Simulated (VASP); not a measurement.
# Pt2Br (I4/mmm) in VASP: single point with PBE

Aim: the single point of Pt2Br with PBE.

Program: VASP 6.6.1. These are calculated values, not measurements. Logs are shortened: lines on timing, memory, paths and dates and some standing lists are left out, and cuts for length are marked.

## (1) The cell of the first run

Symmetry: I4/mmm, No. 139, tetragonal system. Conventional cell: a = 4.229 Å, b = 4.229 Å, c = 9.855 Å, α = 90.00°, β = 90.00°, γ = 90.00°. Pt (site symmetry -4m2) has 4 Pt at 2.99 Å and 4 Br at 3.25 Å within 3.9 Å. Br (site symmetry 4/mmm) has 8 Pt at 3.25 Å and 4 Br at 4.23 Å within 4.3 Å.

## (2) Single point, PBE

Contents of INCAR:

```
ALGO = Normal ; EDIFF = 1E-6
ENCUT = 500 ; GGA = PE
GGA_COMPAT = False ; ISIF = 2
ISMEAR = 1 ; ISYM = 0
LASPH = True ; LCHARG = True
LELF = True ; LREAL = False
LVHAR = True ; LWAVE = False
NBANDS = 20 ; NELM = 120
PREC = Accurate ; SIGMA = 0.0146
```

Contents of KPOINTS:

```
k-points
0
Gamma
  7 7 5
```

Contents of POSCAR:

```
Pt2Br
1.0
    0.0000000000      4.2294100000      0.0000000000
    4.2294100000      0.0000000000      0.0000000000
    2.1147050000      2.1147050000     -4.9274000000
Pt Br
2 1
Direct
    0.7500000000      0.2500000000      0.5000000000
    0.2500000000      0.7500000000      0.5000000000
    0.0000000000      0.0000000000      0.0000000000
```

Potentials or basis: VASP PAW PBE potentials, release 64 (Pt, Br).

Launch:

```console
$ cat potpaw_PBE.64/Pt/POTCAR potpaw_PBE.64/Br/POTCAR > POTCAR
$ mpirun -np 1 vasp_std > vasp.out
```

OUTCAR:

```text
EDIFF = 1E-6
   ENCUT = 500
   GGA = PE
   ISIF = 2
   ISMEAR = 1
   ISYM = 0
   LASPH = True
   LREAL = False
   NELM = 120
   PREC = Accurate

 ion  position               nearest neighbor table
   1  0.750  0.250  0.500-   2 2.99   2 2.99   2 2.99   2 2.99
   2  0.250  0.750  0.500-   1 2.99   1 2.99   1 2.99   1 2.99
   3  0.000  0.000  0.000-

IMPORTANT INFORMATION: All symmetrisations will be switched off!
NOSYMM: (Re-)initialisation of all symmetry stuff for point group C_1.

----------------------------------------------------------------------------------------

                                     Primitive cell

  volume of cell :      88.1409

  direct lattice vectors                    reciprocal lattice vectors
     0.000000000  4.229410000  0.000000000     0.000000000  0.236439598  0.101473394
     4.229410000  0.000000000  0.000000000     0.236439598  0.000000000  0.101473394
     2.114705000  2.114705000 -4.927400000     0.000000000  0.000000000 -0.202946787

  length of vectors
     4.229410000  4.229410000  5.763959163     0.257294643  0.257294643  0.202946787

  position of ions in fractional coordinates (direct lattice)
     0.750000000  0.250000000  0.500000000
     0.250000000  0.750000000  0.500000000
     0.000000000  0.000000000  0.000000000

  ion indices of the primitive-cell ions
   primitive index   ion index
                 1           1
                 2           2
                 3           3

----------------------------------------------------------------------------------------

 KPOINTS: k-points

Automatic generation of k-mesh.
 Grid dimensions read from file:
 generate k-points for:    7    7    5

 Generating k-lattice:

  Cartesian coordinates                     Fractional coordinates (reciprocal lattice)
     0.000000000  0.033777085  0.014496199     0.142857143  0.000000000  0.000000000
     0.033777085  0.000000000  0.014496199     0.000000000  0.142857143  0.000000000
     0.000000000  0.000000000 -0.040589357     0.000000000  0.000000000  0.200000000

  Length of vectors
     0.036756378  0.036756378  0.040589357

  Shift w.r.t. Gamma in fractional coordinates (k-lattice)
     0.000000000  0.000000000  0.000000000

 -----------------------------------------------------------------------------
|                                                                             |
|           W    W    AA    RRRRR   N    N  II  N    N   GGGG   !!!           |
|           W    W   A  A   R    R  NN   N  II  NN   N  G    G  !!!           |
|           W    W  A    A  R    R  N N  N  II  N N  N  G       !!!           |
|           W WW W  AAAAAA  RRRRR   N  N N  II  N  N N  G  GGG   !            |
|           WW  WW  A    A  R   R   N   NN  II  N   NN  G    G                |
|           W    W  A    A  R    R  N    N  II  N    N   GGGG   !!!           |
|                                                                             |
|     Your reciprocal lattice and k-lattice belong to different lattice       |
|     classes:                                                                |
|                                                                             |
|        The reciprocal lattice is body-centered tetragonal,                  |
|        whereas your k-lattice is base-centered monoclinic.                  |
|                                                                             |
|     Results are often still useful ...                                      |
|                                                                             |
 -----------------------------------------------------------------------------

 WARNING: IBZKPT: internal override: KBLOWUP is changed to .FALSE.
      ... skipping the blow-up phase ...

 Subroutine IBZKPT returns following result:
 ===========================================

 Found    123 irreducible k-points:

 Following reciprocal coordinates:
            Coordinates               Weight
  0.000000  0.000000  0.000000      1.000000
  0.142857  0.000000  0.000000      2.000000
  0.285714  0.000000  0.000000      2.000000
  0.428571  0.000000  0.000000      2.000000
  0.000000  0.142857  0.000000      2.000000
  0.142857  0.142857  0.000000      2.000000
[... 16 lines left out ...]
 -0.428571  0.428571  0.000000      2.000000
 -0.285714  0.428571  0.000000      2.000000
 [... further k-points ...]
   k-points           NKPTS =    123   k-points in BZ     NKDIM =    123   number of bands    NBANDS=     20
   number of dos      NEDOS =    301   number of ions     NIONS =      3
   total plane-waves  NPLWV =  43008
   dimension x,y,z NGX =    32 NGY =   32 NGZ =   42
   dimension x,y,z NGXF=    64 NGYF=   64 NGZF=   84
   ions per type =               2   1
   NGX,Y,Z   is equivalent  to a cutoff of  12.58, 12.58, 12.11 a.u.
   NGXF,Y,Z  is equivalent  to a cutoff of  25.16, 25.16, 24.23 a.u.
 SYSTEM =  unknown system
   PREC   = accura    normal or accurate (medium, high low for compatibility)
   ISTART =      0    job   : 0-new  1-cont  2-samecut
   ICHARG =      2    charge: 1-file 2-atom 10-const
   ISPIN  =      1    spin polarized calculation?
   LNONCOLLINEAR =      F non collinear calculations
   LSORBIT =      F    spin-orbit coupling
   LASPH  =      T    aspherical Exc in radial PAW
   ENCUT  =  500.0 eV  36.75 Ry    6.06 a.u.   7.71  7.71 10.51*2*pi/ulx,y,z
   NELM   =    120;   NELMIN=  2; NELMDL= -5     # of ELM steps
   EDIFF  = 0.1E-05   stopping-criterion for ELM
   LREAL  =      F    real-space projection
   EDIFFG = 0.1E-04   stopping-criterion for IOM
   NSW    =      0    number of steps for IOM
   IBRION =     -1    ionic relax: 0-MD 1-quasi-New 2-CG
   NFREE  =      0    steps in history (QN), initial steepest desc. (CG)
   ISIF   =      2    stress and relaxation
   ISYM   =      0    0-nonsym 1-usesym 2-fastsym
   POTIM  = 0.5000    time-step for ionic-motion
   TEBEG  =    0.0;   TEEND  =   0.0 temperature during run
   PSTRESS=    0.0 pullay stress
   NELECT =      27.0000    total number of electrons
   NUPDOWN=      -1.0000    fix difference up-down
   EMIN   =  10.00;   EMAX   =-10.00  energy-range for DOS
   EFERMI =   0.00;   METHOD = LEGACY
   ISMEAR =     1;   SIGMA  =   0.01  broadening in eV -4-tet -1-fermi 0-gaus
   EFERMI_NEDOS =   21; number of points for ismear=-14 and -15
   IALGO  =     38    algorithm
   IMIX   =      4    mixing-type and parameters
     AMIX     =   0.40;   BMIX     =  1.00
     AMIX_MAG =   1.60;   BMIX_MAG =  1.00
  volume/ion in A,a.u.               =      29.38       198.27
  Fermi-wavevector in a.u.,A,eV,Ry     =   1.103579  2.085463 16.570368  1.217888
  Thomas-Fermi vector in A             =   2.240040
   LORBIT       =      0    0 simple, 1 ext, 2 COOP (PROOUT), +10 PAW based schemes
   GGA     = PE    functional components
   LHFCALC =     F    Hartree Fock is set to
   AEXX    =    0.0000 exact exchange contribution
   IVDW    =     0    specifies the selected vdW correction
   LEPSILON=     F    determine dielectric tensor
   LRPA    =     F    only Hartree local field effects (RPA)
 non-spin polarized calculation
 Methfessel and Paxton  Order N= 1 SIGMA  =   0.01
  energy-cutoff  :      500.00
  volume of cell :       88.14
 maximum number of plane-waves:      2257
   NGX = 15   NGY = 15   NGZ = 21

 number of electron      27.0000001 magnetization

 Free energy of the ion-electron system (eV)
  ---------------------------------------------------
  ext. energy  EPLUGINS =         0.00000000
  ---------------------------------------------------
  free energy    TOTEN  =       -10.04604345 eV

  energy without entropy =      -10.04592526  energy(sigma->0) =      -10.04600405

 E-fermi :   2.0647     XC(G=0):  -9.1830

 val. band max:        2.0584512626   @ k =   0.1429   0.1429   0.0000
 cond. band min:       2.0652727789   @ k =  -0.2857  -0.4286   0.4000
 fundamental gap:      0.0068215163
 Fermi energy:         2.0646923050

 k-point     1 :       0.0000    0.0000    0.0000
  band No.  band energies     occupation
      1     -12.5862      2.00000
      2      -1.9723      2.00000
      3      -1.7899      2.00000
      4      -0.8570      2.00000
      5      -0.7707      2.00000
      6      -0.7669      2.00000
[... 12 lines left out ...]
     19       8.7440      0.00000
     20       8.9217      0.00000

 k-point     2 :       0.1429    0.0000    0.0000
  band No.  band energies     occupation
      1     -12.5677      2.00000
      2      -2.0869      2.00000
      3      -1.4912      2.00000
      4      -0.8337      2.00000
      5      -0.8092      2.00000
      6      -0.6257      2.00000
[... 12 lines left out ...]
     19       9.0628      0.00000
     20       9.7685      0.00000

 k-point     3 :       0.2857    0.0000    0.0000
  band No.  band energies     occupation
      1     -12.5257      2.00000
      2      -2.0903      2.00000
      3      -1.2691      2.00000
      4      -0.6484      2.00000
      5      -0.6267      2.00000
      6      -0.2717      2.00000
[... 12 lines left out ...]
     19       9.6522      0.00000
     20      10.6935      0.00000

 k-point     4 :       0.4286    0.0000    0.0000
  band No.  band energies     occupation
      1     -12.4917      2.00000
      2      -2.0245      2.00000
      3      -1.3506      2.00000
      4      -0.4087      2.00000
      5      -0.0169      2.00000
      6       0.2509      2.00000
[... 12 lines left out ...]
     19      10.5443      0.00000
     20      11.2273      0.00000

 k-point     5 :       0.0000    0.1429    0.0000
  band No.  band energies     occupation
      1     -12.5677      2.00000
      2      -2.0869      2.00000
      3      -1.4912      2.00000
      4      -0.8337      2.00000
      5      -0.8092      2.00000
      6      -0.6257      2.00000
[... 12 lines left out ...]
     19       9.0628      0.00000
     20       9.7685      0.00000

 k-point     6 :       0.1429    0.1429    0.0000
  band No.  band energies     occupation
      1     -12.5466      2.00000
      2      -2.2682      2.00000
      3      -1.2354      2.00000
      4      -0.7498      2.00000
      5      -0.6906      2.00000
      6      -0.5634      2.00000
[... 12 lines left out ...]
     19       9.2849      0.00000
     20      10.3794      0.00000

 k-point     7 :       0.2857    0.1429    0.0000
  band No.  band energies     occupation
      1     -12.5061      2.00000
      2      -2.2112      2.00000
      3      -1.1810      2.00000
      4      -0.7579      2.00000
      5      -0.4699      2.00000
      6      -0.0608      2.00000
[... 12 lines left out ...]
     19       9.8356      0.00000
     20      11.0750      0.00000
[... 277 lines left out ...]
 k-point    20 :       0.1429    0.4286    0.0000
  band No.  band energies     occupation
      1     -12.4764      2.00000
      2      -2.0199      2.00000
      3      -1.3312      2.00000
      4      -0.6858      2.00000
      5      -0.1449      2.00000
      6       0.2769      2.00000
[... 12 lines left out ...]
     19       9.9308      0.00000
     20      10.8976      0.00000

 k-point    21 :       0.2857    0.4286    0.0000
  band No.  band energies     occupation
      1     -12.4454      2.00000
      2      -1.8879      2.00000
      3      -1.4243      2.00000
      4      -1.0022      2.00000
      5      -0.4314      2.00000
      6      -0.0316      2.00000
[... 12 lines left out ...]
     19       8.9688      0.00000
     20       9.9341      0.00000

 k-point    22 :       0.4286    0.4286    0.0000
  band No.  band energies     occupation
      1     -12.4219      2.00000
      2      -1.7179      2.00000
      3      -1.6796      2.00000
      4      -0.9777      2.00000
      5      -0.6414      2.00000
      6      -0.3000      2.00000
[... 12 lines left out ...]
     19       8.6373      0.00000
     20       9.8805      0.00000

 k-point    23 :      -0.4286    0.4286    0.0000
  band No.  band energies     occupation
      1     -12.4239      2.00000
      2      -1.7849      2.00000
      3      -1.6332      2.00000
      4      -0.7819      2.00000
      5      -0.6883      2.00000
      6      -0.4322      2.00000
[... 12 lines left out ...]
     19       8.5019      0.00000
     20      10.0748      0.00000

 k-point    24 :      -0.2857    0.4286    0.0000
  band No.  band energies     occupation
      1     -12.4501      2.00000
      2      -1.7530      2.00000
      3      -1.6106      2.00000
      4      -0.8021      2.00000
      5      -0.3986      2.00000
      6      -0.2267      2.00000
[... 12 lines left out ...]
     19       9.0627      0.00000
     20      10.2025      0.00000

 [... further k-points ...]
[... 5 lines left out ...]
  --------------------------------------------------------------------------------------
  -------------------------------------------------------------------------------------
  Total       -9.4960274     -9.4960275     -5.3331882     -0.0576912     -0.0074687     -0.0074687
  in kB     -172.6136549   -172.6136552    -96.9438126     -1.0486792     -0.1357623     -0.1357628
  external PRESSURE =    -147.3903742 kB  Pullay stress =       0.0000000 kB

 VOLUME and BASIS-vectors are now :
 -----------------------------------------------------------------------------
  energy-cutoff  :      500.00
  volume of cell :       88.14
      direct lattice vectors                 reciprocal lattice vectors
     0.000000000  4.229410000  0.000000000     0.000000000  0.236439598  0.101473394
     4.229410000  0.000000000  0.000000000     0.236439598  0.000000000  0.101473394
     2.114705000  2.114705000 -4.927400000     0.000000000  0.000000000 -0.202946787

 POSITION                                       TOTAL-FORCE (eV/Angst)
 -----------------------------------------------------------------------------------
      2.11470      4.22941     -2.46370         0.010243     -0.010244      0.000001
      4.22941      2.11470     -2.46370        -0.010244      0.010243     -0.000000
      0.00000      0.00000      0.00000         0.000001      0.000001     -0.000000
 -----------------------------------------------------------------------------------
    total drift:                                0.000001      0.000000     -0.000001

  FREE ENERGIE OF THE ION-ELECTRON SYSTEM (eV)
  ---------------------------------------------------
  free  energy   TOTEN  =       -10.0460434539 eV

  energy  without entropy=      -10.0459252571  energy(sigma->0) =      -10.04600405
```

Wall time 2.3 min (1 thread of Intel Xeon (Emerald Rapids), shared host); peak memory 0.34 GiB.

Results:

| Property | Result |
| --- | --- |
| Free energy | -10.0460 eV |
| Pressure | -14.7 GPa |
| Largest force | 0.014 eV/Å |
| Band gap on the k mesh | zero (an odd number of electrons rules out a gap without spin polarisation) |

Forces in eV/Å, atoms in the order of the input:
```
Pt   0.010 -0.010  0.000
Pt  -0.010  0.010  0.000
Br   0.000  0.000  0.000
```

Stress tensor (GPa, compression positive):
```
-17.26  -0.10  -0.01
 -0.10 -17.26  -0.01
 -0.01  -0.01  -9.69
```

Caveat: the stress differs along the axes, from -17 to -10 GPa; spin-orbit coupling is left out, which moves the levels of the heavy elements.
